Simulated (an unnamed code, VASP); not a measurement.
Two plane-wave programs on Ta2WS6

```
S W Ta
1.0
     0.00000    3.26845    0.00000
     5.88712   -1.63423    0.00000
    -1.57092    1.63423   -8.97641
S W Ta
6 1 2
Direct
  0.01129 0.78154 0.75896
  0.98871 0.21846 0.24104
  0.78096 0.68914 0.12722
  0.21904 0.31086 0.87278
  0.34127 0.22245 0.53991
  0.65873 0.77755 0.46009
  0.00000 0.00000 0.00000
  0.31514 0.92395 0.29367
  0.68486 0.07605 0.70633
```

Alike in both runs: task single point; functional PBE; k mesh 6 × 6 × 6; occupations gaussian, width 0.1027 eV; no spin polarisation.

|  | VASP | unnamed code |
| --- | --- | --- |
| version | VASP 6.6.1 | unnamed code |
| potentials or method | VASP PAW PBE potentials, release 64 (S, W_sv, Ta_pv), cutoff 500 eV | PAW plane waves |
| valence electrons in the cell | 72 | 76 |

The unnamed code gave:

```
gap on the k mesh at the Fermi level (eV) : none
pressure (GPa)                            : 3.9
rms of the force components (eV/Å)        : 0.425
```

Task: Which values does VASP return?

Result: gap on the k mesh at the Fermi level (eV): none; pressure (GPa): 3.9; rms of the force components (eV/Å): 0.427.

A gap of «none» marks a metal or a gap that the smearing closes. VASP's potentials hold 72 valence electrons a cell and the unnamed code's 76, so a difference there can come from the potentials and not from the codes.

Neither program's run includes spin-orbit coupling.

Time and hardware:

|  | VASP | unnamed code |
| --- | --- | --- |
| wall time | not given | 24 s |
| run on | 1 core | 1 thread |
| processor | AMD EPYC 7R43 (Zen 3) | Arm Neoverse V2 |
| launch command | `mpirun -np 1 vasp_std > vasp.out` | `dft run input.yaml --threads 1 --pin off --max-ram 2560MiB --backend cpu --events-out ev --progress --plain --runs-dir out` |

Each run was timed once on a shared host, so it is rough. A time includes anything else that the run computed. The unnamed code was a development build. These times show the scale of the cost.
